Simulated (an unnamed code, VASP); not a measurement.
## AlH3: VASP beside the unnamed code

```
Al H
1.0
     4.74231    0.00000    0.00000
     0.00000    4.74231    0.00000
     0.00000    0.00000    3.43578
Al H
2 6
Direct
  0.50000 0.50000 0.00000
  0.00000 0.00000 0.00000
  0.80538 0.30538 0.00000
  0.69462 0.80538 0.00000
  0.50000 0.50000 0.50000
  0.19462 0.69462 0.00000
  0.30538 0.19462 0.00000
  0.00000 0.00000 0.50000
```

Alike in both runs: functional PBE; k mesh 4 × 4 × 6; occupations gaussian, width 0.1 eV; no spin polarisation.

The unnamed code relaxed the structure, and its values are those at the end. VASP's run is a single point on that final structure, the one shown.

```csv
,VASP,unnamed code
version,VASP 6.6.1,unnamed code
potentials or method,"VASP PAW PBE potentials, release 64 (Al, H)","scalar-relativistic, plane waves, PAW"
plane-wave cutoff (eV),500,420
valence electrons in the cell,12,12
```

The unnamed code gave:

| Item | Value |
| --- | --- |
| gap on the k mesh at the Fermi level (eV) | 0.77 |
| least direct gap on the mesh (eV) | 1.28 |
| pressure (GPa) | -0.2 |
| rms of the force components (eV/Å) | 0.007 |

Question: Estimate VASP's values.

Answer: gap on the k mesh at the Fermi level (eV): 0.75; least direct gap on the mesh (eV): 1.26; pressure (GPa): -0.4; rms of the force components (eV/Å): 0.006.

The functional is the same, so the differences come from potentials, cutoffs and numerics.

Cost of the runs:

|  | VASP | unnamed code |
| --- | --- | --- |
| wall time | not given | 3.4 s |
| run on | 1 core | 1 thread |
| processor | Intel Xeon (Emerald Rapids) | Arm Neoverse V1 |
| launch command | `mpirun -np 1 vasp_std > vasp.out` | `dft run input.yaml --threads 1 --pin off --max-ram 2048MiB --backend cpu --events-out ev --progress --plain --runs-dir out` |

Each run was timed once on a host shared with other jobs, which can slow it. The unnamed code's time covers its whole relaxation, of 2 steps. The unnamed code was a development build. These times show the scale of the cost.
